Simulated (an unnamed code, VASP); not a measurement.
**AsSe2: VASP beside the unnamed code**

```xyz
6
Lattice="0.0000 4.0285 4.0285 4.0285 0.0000 4.0285 4.0285 4.0285 0.0000" Properties=species:S:1:pos:R:3 pbc="T T T"
As    0.0000    0.0000    0.0000
As    2.0142    2.0142    2.0142
Se    3.0213    5.0356    3.0213
Se    3.0213    3.0213    5.0356
Se    5.0356    3.0213    3.0213
Se    5.0356    5.0356    5.0356
```

Change from the starting cell: species swapped into the ScCo2 type (Fd-3m, No. 227).

Alike in both runs: task relaxation of cell and atoms; functional PBE; k mesh 8 × 8 × 8; occupations gaussian, width 0.1 eV; no spin polarisation.

|  | VASP | unnamed code |
| --- | --- | --- |
| version | VASP 6.6.1 | unnamed code |
| potentials or method | VASP PAW PBE potentials, release 64 (As, Se) | scalar-relativistic, plane waves, PAW |
| plane-wave cutoff (eV) | 600 | 420 |
| valence electrons in the cell | 34 | 94 |

|  | VASP | unnamed code | unnamed code less VASP |
| --- | --- | --- | --- |
| gap on the k mesh at the Fermi level, each at its own relaxed structure (eV) | none | none | - |
| relaxed volume (Å³/atom) | 21.29 | 21.29 | +0.007 |
| relaxed length of the cell vector where the two differ most in proportion (Å) | 5.653 | 5.653 | +0.0006 |

A gap of «none» marks a metal or a gap that the smearing closes. VASP's potentials hold 34 valence electrons a cell and the unnamed code's 94, so a difference there can come from the potentials and not from the codes.

How long it took:

|  | VASP | unnamed code |
| --- | --- | --- |
| wall time | not given | 40 s |
| run on | 1 core | 1 thread |
| processor | AMD EPYC 7R13 (Zen 3) | Arm Neoverse V2 |
| launch command | `mpirun -np 1 vasp_std > vasp.out` | `dft run input.yaml --threads 1 --pin off --max-ram 2560MiB --backend cpu --events-out ev --progress --plain --runs-dir out` |

Each time is that of a single run on a host shared with other jobs, which can slow it. The unnamed code's time covers its whole relaxation, of 4 steps. The unnamed code was a development build. These times show the scale of the cost.
